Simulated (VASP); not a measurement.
Here is a VASP 6.6.1 calculation.

File INCAR:

```
ALGO = Fast
EDIFF = 1E-6
EDIFFG = -0.01
ENCUT = 600
GGA = PE
IBRION = 2
ISIF = 3
ISMEAR = 0
LASPH = T
LCHARG = F
LREAL = F
LWAVE = F
NELM = 100
NSW = 100
PREC = Accurate
SIGMA = 0.1
```

File KPOINTS:

```
k-points
0
Gamma
  16 16 16
```

POSCAR

```
MgF
1.0
    1.4250289432     -7.5259118073      0.0000000000
    1.4250289432      7.5259118073      0.0000000000
    0.0000000000      0.0000000000      2.8554607122
Mg F
2 2
Direct
    0.3330678513      0.6669321487      0.7500000000
    0.6669321487      0.3330678513      0.2500000000
    0.1060958296      0.8939041704      0.7500000000
    0.8939041704      0.1060958296      0.2500000000
```

Potentials or basis: VASP PAW PBE potentials, release 64 (Mg, F).

Command:

```console
$ cat potpaw_PBE.64/Mg/POTCAR potpaw_PBE.64/F/POTCAR > POTCAR
$ mpirun -np 1 vasp_std > vasp.out
```

Q: Estimate the space group after relaxing (to 0.1 Å).

A: Cmcm (No. 63).

Q: Estimate the band gap on the k mesh.

A: Zero (bands 9 and 10 overlap by 3.08 eV).

Q: Estimate the relaxed cell.

A: a = 7.681 Å, b = 7.681 Å, c = 2.855 Å, α = 90.00°, β = 90.00°, γ = 158.62°.

Final structure:
```
Mg F
1.0
     1.42486   -7.54779    0.00000
     1.42486    7.54779    0.00000
     0.00000    0.00000    2.85464
Mg F
2 2
Direct
  0.33418 0.66582 0.75000
  0.66582 0.33418 0.25000
  0.10648 0.89352 0.75000
  0.89352 0.10648 0.25000
```

Run time: the PBE cell relaxation behind this (4 atoms in its input) took 67 min (wall time) on one MPI rank of virtual AMD Turin. The host was shared, so the time is rough.
